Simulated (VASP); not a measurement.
# InF (zincblende type) (F-43m) in VASP: single point with PBEsol

Aim: the single point of InF (zincblende type) with PBEsol.

Program: VASP 6.6.1. These are calculated values, not measurements. Logs are shortened: lines on timing, memory, paths and dates and some standing lists are left out, and cuts for length are marked.

## (1) The cell of the first run

Symmetry: F-43m, No. 216, cubic system. Conventional cell: a = 5.307 Å, b = 5.307 Å, c = 5.307 Å, α = 90.00°, β = 90.00°, γ = 90.00°. Within 3.0 Å of In (site symmetry -43m) lie 4 F at 2.30 Å. F (site symmetry -43m) has 4 In at 2.30 Å within 3.0 Å.

## (2) Single point, PBEsol (18.68 Å³/atom)

Input file INCAR:

```
  ALGO = Normal
  EDIFF = 1E-7
  ENCUT = 520
  GGA = PS
  ISIF = 2
  ISMEAR = -1
  LASPH = T
  LCHARG = T
  LELF = T
  LREAL = F
  LVHAR = T
  LWAVE = F
  NBANDS = 17
  NELM = 100
  PREC = Accurate
  SIGMA = 0.08
```

Input file KPOINTS:

```
k-points
0
Gamma
  14 14 14
```

Input file POSCAR:

```
InF
1.0
    0.0000000000      2.6534051984      2.6534051984
    2.6534051984      0.0000000000      2.6534051984
    2.6534051984      2.6534051984      0.0000000000
In F
1 1
Direct
    0.0000000000      0.0000000000      0.0000000000
    0.2500000000      0.2500000000      0.2500000000
```

Potentials or basis: VASP PAW PBE potentials, release 64 (In_d, F).

Command:

```
cat potpaw_PBE.64/In_d/POTCAR potpaw_PBE.64/F/POTCAR > POTCAR
mpirun -np 1 vasp_std > vasp.out
```

OUTCAR:

```text
EDIFF = 1E-7
   ENCUT = 520
   GGA = PS
   ISIF = 2
   ISMEAR = -1
   LASPH = T
   LREAL = F
   NELM = 100
   PREC = Accurate

 ion  position               nearest neighbor table
   1  0.000  0.000  0.000-   2 2.30   2 2.30   2 2.30   2 2.30
   2  0.250  0.250  0.250-   1 2.30   1 2.30   1 2.30   1 2.30

  LATTYP: Found a face centered cubic cell.
 ALAT       =     5.3068103968

  Lattice vectors:

 A1 = (   0.0000000000,   2.6534051984,   2.6534051984)
 A2 = (   2.6534051984,   0.0000000000,   2.6534051984)
 A3 = (   2.6534051984,   2.6534051984,   0.0000000000)

Analysis of symmetry for initial positions (statically):
=====================================================================
 Subroutine PRICEL returns:
 Original cell was already a primitive cell.

 Routine SETGRP: Setting up the symmetry group for a
 face centered cubic supercell.

 Subroutine GETGRP returns: Found 24 space group operations
 (whereof 24 operations were pure point group operations)
 out of a pool of 48 trial point group operations.

The static configuration has the point symmetry T_d .

Analysis of symmetry for dynamics (positions and initial velocities):
=====================================================================
 Subroutine PRICEL returns:
 Original cell was already a primitive cell.

 Routine SETGRP: Setting up the symmetry group for a
 face centered cubic supercell.

 Subroutine GETGRP returns: Found 24 space group operations
 (whereof 24 operations were pure point group operations)
 out of a pool of 48 trial point group operations.

The dynamic configuration has the point symmetry T_d .

 Subroutine INISYM returns: Found 24 space group operations
 (whereof 24 operations are pure point group operations),
 and found     1 'primitive' translations

----------------------------------------------------------------------------------------

                                     Primitive cell

  volume of cell :      37.3629

  direct lattice vectors                    reciprocal lattice vectors
     0.000000000  2.653405198  2.653405198    -0.188437107  0.188437107  0.188437107
     2.653405198  0.000000000  2.653405198     0.188437107 -0.188437107  0.188437107
[... 74 lines left out ...]
   NGXF,Y,Z  is equivalent  to a cutoff of  24.81, 24.81, 24.81 a.u.
 SYSTEM =  unknown system
   PREC   = accura    normal or accurate (medium, high low for compatibility)
   ISTART =      0    job   : 0-new  1-cont  2-samecut
   ICHARG =      2    charge: 1-file 2-atom 10-const
   ISPIN  =      1    spin polarized calculation?
   LNONCOLLINEAR =      F non collinear calculations
   LSORBIT =      F    spin-orbit coupling
   LASPH  =      T    aspherical Exc in radial PAW
   ENCUT  =  520.0 eV  38.22 Ry    6.18 a.u.   6.98  6.98  6.98*2*pi/ulx,y,z
   NELM   =    100;   NELMIN=  2; NELMDL= -5     # of ELM steps
   EDIFF  = 0.1E-06   stopping-criterion for ELM
   LREAL  =      F    real-space projection
   EDIFFG = 0.1E-05   stopping-criterion for IOM
   NSW    =      0    number of steps for IOM
   IBRION =     -1    ionic relax: 0-MD 1-quasi-New 2-CG
   NFREE  =      0    steps in history (QN), initial steepest desc. (CG)
   ISIF   =      2    stress and relaxation
   ISYM   =      2    0-nonsym 1-usesym 2-fastsym
   POTIM  = 0.5000    time-step for ionic-motion
   TEBEG  =    0.0;   TEEND  =   0.0 temperature during run
   PSTRESS=    0.0 pullay stress
   NELECT =      20.0000    total number of electrons
   NUPDOWN=      -1.0000    fix difference up-down
   EMIN   =  10.00;   EMAX   =-10.00  energy-range for DOS
   EFERMI =   0.00;   METHOD = LEGACY
   ISMEAR =    -1;   SIGMA  =   0.08  broadening in eV -4-tet -1-fermi 0-gaus
   EFERMI_NEDOS =   21; number of points for ismear=-14 and -15
   IALGO  =     38    algorithm
   IMIX   =      4    mixing-type and parameters
     AMIX     =   0.40;   BMIX     =  1.00
     AMIX_MAG =   1.60;   BMIX_MAG =  1.00
  volume/ion in A,a.u.               =      18.68       126.07
  Fermi-wavevector in a.u.,A,eV,Ry     =   1.329244  2.511906 24.039979  1.766889
  Thomas-Fermi vector in A             =   2.458421
   LORBIT       =      0    0 simple, 1 ext, 2 COOP (PROOUT), +10 PAW based schemes
   GGA     = PS    functional components
   LHFCALC =     F    Hartree Fock is set to
   AEXX    =    0.0000 exact exchange contribution
   IVDW    =     0    specifies the selected vdW correction
   LEPSILON=     F    determine dielectric tensor
   LRPA    =     F    only Hartree local field effects (RPA)
 non-spin polarized calculation
  energy-cutoff  :      520.00
  volume of cell :       37.36
 maximum number of plane-waves:      1020
   NGX = 13   NGY = 13   NGZ = 13

 number of electron      20.0000001 magnetization

 Free energy of the ion-electron system (eV)
  ---------------------------------------------------
  ext. energy  EPLUGINS =         0.00000000
  ---------------------------------------------------
  free energy    TOTEN  =        -7.33240127 eV

  energy without entropy =       -7.32911461  energy(sigma->0) =       -7.33075794

 E-fermi :   6.1485     XC(G=0):  -9.9310

 val. band max:        6.1292879909   @ k =  -0.4286   0.5000   0.0714
 cond. band min:       6.2967800486   @ k =  -0.4286   0.4286   0.0000
 fundamental gap:      0.1674920577
 Fermi energy:         6.1484744561

 k-point     1 :       0.0000    0.0000    0.0000
  band No.  band energies     occupation
      1     -19.1935      2.00000
      2      -8.7999      2.00000
      3      -8.7999      2.00000
      4      -8.7999      2.00000
      5      -8.5651      2.00000
      6      -8.5651      2.00000
[... 457 lines left out ...]
      4      -8.6578      2.00000
      5      -8.5792      2.00000
      6      -8.5386      2.00000
[... 9 lines left out ...]
     16      19.5263      0.00000
     17      20.2187      0.00000

 [... further k-points ...]
[... 5 lines left out ...]
  --------------------------------------------------------------------------------------
  -------------------------------------------------------------------------------------
  Total        3.3240260      3.3240260      3.3240260      0.0000000     -0.0000000     -0.0000000
  in kB      142.5391863    142.5391863    142.5391863      0.0000000     -0.0000000     -0.0000000
  external PRESSURE =     142.5391863 kB  Pullay stress =       0.0000000 kB

 VOLUME and BASIS-vectors are now :
 -----------------------------------------------------------------------------
  energy-cutoff  :      520.00
  volume of cell :       37.36
      direct lattice vectors                 reciprocal lattice vectors
     0.000000000  2.653405198  2.653405198    -0.188437107  0.188437107  0.188437107
     2.653405198  0.000000000  2.653405198     0.188437107 -0.188437107  0.188437107
     2.653405198  2.653405198  0.000000000     0.188437107  0.188437107 -0.188437107

 POSITION                                       TOTAL-FORCE (eV/Angst)
 -----------------------------------------------------------------------------------
      0.00000      0.00000      0.00000        -0.000000     -0.000000     -0.000000
      1.32670      1.32670      1.32670         0.000000      0.000000      0.000000
 -----------------------------------------------------------------------------------
    total drift:                               -0.000001     -0.000001     -0.000001

  FREE ENERGIE OF THE ION-ELECTRON SYSTEM (eV)
  ---------------------------------------------------
  free  energy   TOTEN  =        -7.3324012683 eV

  energy  without entropy=       -7.3291146065  energy(sigma->0) =       -7.33075794
```

stdout:

```text
POSCAR found type information on POSCAR InF
 POSCAR found :  2 types and       2 ions
 scaLAPACK will be used
 -----------------------------------------------------------------------------
|                                                                             |
|                                                                             |
|     You enforced a specific xc type in the INCAR file but a different       |
|     I HOPE YOU KNOW WHAT YOU ARE DOING!                                     |
|                                                                             |
 -----------------------------------------------------------------------------

 LDA part: xc-table for (Slater+PW92), standard interpolation
 POSCAR, INCAR and KPOINTS ok, starting setup
 FFT: planning ... GRIDC
 FFT: planning ... GRID_SOFT
 FFT: planning ... GRID
 WAVECAR not read
 entering main loop
```

Run time: 53 s. Hardware: 1 thread of Intel Xeon (Emerald Rapids), shared host; peak memory 0.2 GiB.

Results:

```yaml
Free_energy: -7.3324 eV
Pressure: 14.3 GPa
Band_gap_on_the_k_mesh: 0.01 eV (least direct gap 0.08 eV)
```

Levels at points of the mesh, in eV from the valence-band top:
```csv
k point,band 7,band 8,band 9,band 10,band 11,band 12,band 13,band 14
"(0.00, 0.00, 0.00)",-6.27,-6.27,-6.27,-5.92,6.65,6.65,6.65,11.27
"(0.50, 0.00, 0.00)",-8.55,-6.56,-6.56,-1.88,0.52,6.35,6.35,9.42
"(0.50, 0.50, 0.00)",-8.22,-7.05,-7.05,-0.07,0.01,5.41,5.60,5.60
```

Caveat: the cell stands under pressure; the smearing spreads over this small gap; the PAW data sets were made with another functional, which shifts forces and pressure a little; spin-orbit coupling is left out, which moves the levels of the heavy elements. A k mesh can miss the band edges.

The gap in the log of VASP goes by the Fermi energy; the results here count the filled bands.